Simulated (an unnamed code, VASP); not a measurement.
**Sn in VASP and in the unnamed code**

```
Sn
1.0
     0.00000    3.34297    3.24560
     3.34297    0.00000    3.24560
     3.34297    3.34297    0.00000
Sn
2
Direct
  0.50000 0.50000 0.50000
  0.75000 0.75000 0.75000
```

Change from the starting cell: equal xx and yy strain of +3 %, crystal datasets.

Alike in both runs: task electric field gradients; functional LDA; k mesh 9 × 9 × 9; occupations fermi-dirac, width 0.03 eV; no spin polarisation.

|  | VASP | unnamed code |
| --- | --- | --- |
| version | VASP 6.6.1 | unnamed code |
| potentials or method | VASP PAW LDA potentials, release 64 (Sn_d), cutoff 400 eV | all-electron PAW with datasets made for the crystal, scalar-relativistic |

```csv
,VASP,unnamed code,unnamed code less VASP
pressure (GPa),-2.6,-2.5,+0.04
"traceless stress, the component that is largest in VASP (GPa)",0.54,0.53,-0.008
size of Vzz on the site where it differs most (V/Å²),6.9,7.6,+0.72
```

LDA's correlation is that of Perdew and Zunger in VASP and of Perdew and Wang (1992) in the unnamed code. The unnamed code ran all-electron here, and VASP with PAW potentials.

Run times:

- unnamed code: 9.1 s of wall time on 1 thread of an Arm Neoverse V1, started by `dft run input.yaml --threads 1 --pin off --max-ram 3072MiB --backend cpu --events-out ev --progress --plain --runs-dir out`.

Each run was timed once on a host shared with other jobs, which can slow it. A time includes anything else that the run computed. The unnamed code was a development build. These times show the scale of the cost.
